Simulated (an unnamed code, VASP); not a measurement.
## Two plane-wave programs on TaN

POSCAR

```
TaN
1.0
    0.0000000000      2.1790013100      2.1790013100
    2.1790013100      0.0000000000      2.1790013100
    2.1790013100      2.1790013100      0.0000000000
Ta N
1 1
Direct
    0.5000000000      0.5000000000      0.5000000000
    0.0000000000      0.0000000000      0.0000000000
```

The input INCAR.step1:

```
SYSTEM = TaN
  ALGO = Normal
  EDIFF = 1E-4
  ENCUT = 600
  GGA = PE
  ISMEAR = -1
  LASPH = .TRUE.
  LCHARG = .FALSE.
  LREAL = .FALSE.
  LWAVE = .TRUE.
  NELM = 60
  PREC = Accurate
  SIGMA = 0.05
```

The input INCAR.step2:

```
SYSTEM = TaN
  ALGO = Normal
  BPARAM = 11.95
  CPARAM = 0.0093
  EDIFF = 1E-6
  EDIFFG = -0.01
  ENCUT = 600
  IBRION = 2
  ISIF = 3
  ISMEAR = -1
  ISTART = 1
  IVDW_NL = 2
  LASPH = .TRUE.
  LCHARG = .FALSE.
  LMIXTAU = .TRUE.
  LREAL = .FALSE.
  LUSE_VDW = .TRUE.
  LWAVE = .FALSE.
  METAGGA = R2SCAN
  NELM = 60
  NSW = 60
  PREC = Accurate
  SIGMA = 0.05
```

File KPOINTS:

```
k-points
0
G
  10 10 10
  0 0 0
```

Contents of input.yaml:

```yaml
crystal:
  lattice:
    - [0.0, 2.17900131, 2.17900131]
    - [2.17900131, 0.0, 2.17900131]
    - [2.17900131, 2.17900131, 0.0]
  atoms:
    - { symbol: Ta, position: [0.5, 0.5, 0.5] }
    - { symbol: "N", position: [0.0, 0.0, 0.0] }
hamiltonian:
  xc: r2scan
  pseudopotentials: { kind: paw }
  dispersion: rvv10
kpoints:
  mp_grid: { grid: [10, 10, 10] }
scf:
  occupations: { method: fermi_dirac, width: 0.05 }
output:
  forces: true
  stress: true
  eigenvalues: true
relax:
  f_tol: 0.01
  max_steps: 40
  cell: { stress_tol: 0.05 }
```

Alike in both runs: task relaxation of cell and atoms; functional r2SCAN; dispersion rVV10; k mesh 10 × 10 × 10; occupations fermi-dirac, width 0.05 eV; no spin polarisation.

```csv
,VASP,unnamed code
version,VASP 6.6.1,unnamed code
potentials or method,"VASP PAW PBE potentials, release 64 (Ta_pv, N)",unnamed-code PAW
plane-wave cutoff (eV),600,500
valence electrons in the cell,16,18
```

```csv
,VASP,unnamed code,unnamed code less VASP
"gap on the k mesh at the Fermi level, each at its own relaxed structure (eV)",none,none,-
relaxed volume (Å³/atom),10.63,10.55,-0.080
relaxed length of the cell vector where the two differ most in proportion (Å),3.110,3.102,-0.0078
```

VASP's potentials were made for PBE, not for r2SCAN. A gap of «none» marks a metal or a gap that the smearing closes. VASP's potentials hold 16 valence electrons a cell and the unnamed code's 18, so a difference there can come from the potentials and not from the codes.

Spin-orbit coupling is off throughout. Noted on the unnamed code's run: the plane-wave basis is chosen anew once the cell has moved, so the energies of steps on either side of that aren't comparable.

Time and hardware:

- unnamed code: 7.7 s of wall time on 2 threads of an Arm Neoverse V2, started by `dft run input.yaml --threads 2 --pin off --max-ram 5632MiB --backend cpu --events-out ev --progress --plain --runs-dir out`.

Each run was timed once on a host shared with other jobs, which can slow it. The unnamed code's time covers its whole relaxation, of 5 steps. The unnamed code was a development build.
